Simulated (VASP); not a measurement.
# FeCo: single point with PBE

The system is FeCo.

```xyz
2
Lattice="2.8570 0.0000 0.0000 0.0000 2.8570 0.0000 0.0000 0.0000 2.8570" Properties=species:S:1:pos:R:3 pbc="T T T"
Fe    1.4285    1.4285    1.4285
Co    0.0000    0.0000    0.0000
```

```json
{
  "Program": "VASP 6.6.1",
  "Task": "single point",
  "Functional": "PBE",
  "Potentials or basis": "VASP PAW PBE potentials, release 64 (Fe, Co)",
  "Cutoff": "520 eV",
  "k mesh": "13 × 13 × 13",
  "Occupations": "fermi-dirac, width 0.05 eV",
  "Spin": "no spin polarisation",
  "Dipole correction": "no",
  "k mesh for the DOS": "20 × 20 × 20",
  "Occupations for the DOS": "tetrahedron",
  "Further INCAR settings": "ALGO = Normal; EDIFF = 1e-06; NBANDS = 16"
}
```

```
Valence electrons inside the program's atomic spheres : Fe 7.14; Co 8.21
```

Levels at points of the mesh, in eV from the Fermi level:
```
           k point  band 6  band 7  band 8  band 9  band 10  band 11
(0.00, 0.00, 0.00)   -1.56   -0.12   -0.12    0.74     0.74     0.74
(0.50, 0.00, 0.00)   -1.30   -1.01   -1.01   -0.63    -0.22     0.63
(0.50, 0.50, 0.00)   -0.15   -0.08    0.29    0.52     0.52     0.98
(0.50, 0.50, 0.50)   -2.53   -0.12   -0.12    0.33     0.33     8.48
```

Run time: 33 s on 1 thread of Intel(R) Xeon(R) 6975P-C (Granite Rapids) (shared host), peak memory 0.23 GiB.

Caveat: the run has no spin polarisation. Spin polarisation is off, so any magnetic state and its effect on volume and gap are missing.
